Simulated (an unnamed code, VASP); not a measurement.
## SnO in VASP and in the unnamed code

```
CELL_PARAMETERS angstrom
3.80803 0.00000 0.00000
0.00000 4.93413 0.00000
0.00000 0.00000 24.52006
ATOMIC_POSITIONS crystal
Sn 0.00000 0.23247 0.30587
Sn 0.50000 0.76753 0.38352
Sn 0.00000 0.23247 0.46117
Sn 0.50000 0.76753 0.53883
Sn 0.00000 0.23247 0.61648
Sn 0.50000 0.76753 0.69413
O 0.50000 0.00000 0.30587
O 0.00000 0.00000 0.38352
O 0.50000 0.00000 0.46117
O 0.00000 0.00000 0.53883
O 0.50000 0.00000 0.61648
O 0.00000 0.00000 0.69413
```

Alike in both runs: task single point; functional r2SCAN; k mesh 9 × 7 × 1; occupations gaussian, width 0.05 eV; no spin polarisation.

|  | VASP | unnamed code |
| --- | --- | --- |
| version | VASP 6.6.1 | unnamed code |
| potentials or method | VASP PAW PBE potentials, release 64 (Sn_d, O) | scalar-relativistic, plane waves, PAW |
| plane-wave cutoff (eV) | 520 | 500 |
| valence electrons in the cell | 120 | 120 |

The unnamed code gave:

- gap on the k mesh at the Fermi level (eV): 0.81
- least direct gap on the mesh (eV): 1.95
- rms of the force components (eV/Å): 0.398

Question: What did VASP give for the same quantities?

Answer: gap on the k mesh at the Fermi level (eV): 0.81; least direct gap on the mesh (eV): 1.94; rms of the force components (eV/Å): 0.371.

VASP's potentials were made for PBE, not for r2SCAN.

Cost of the runs:

- unnamed code: 279 s of wall time on 1 thread of an AMD EPYC 7R43 (Zen 3), started by `dft run input.yaml --threads 1 --pin off --max-ram 2560MiB --backend cpu --events-out ev --progress --plain --runs-dir out`.

Each run was timed once on a shared host, so it is rough. A run may also have computed things that aren't shown. The unnamed code was a development build.
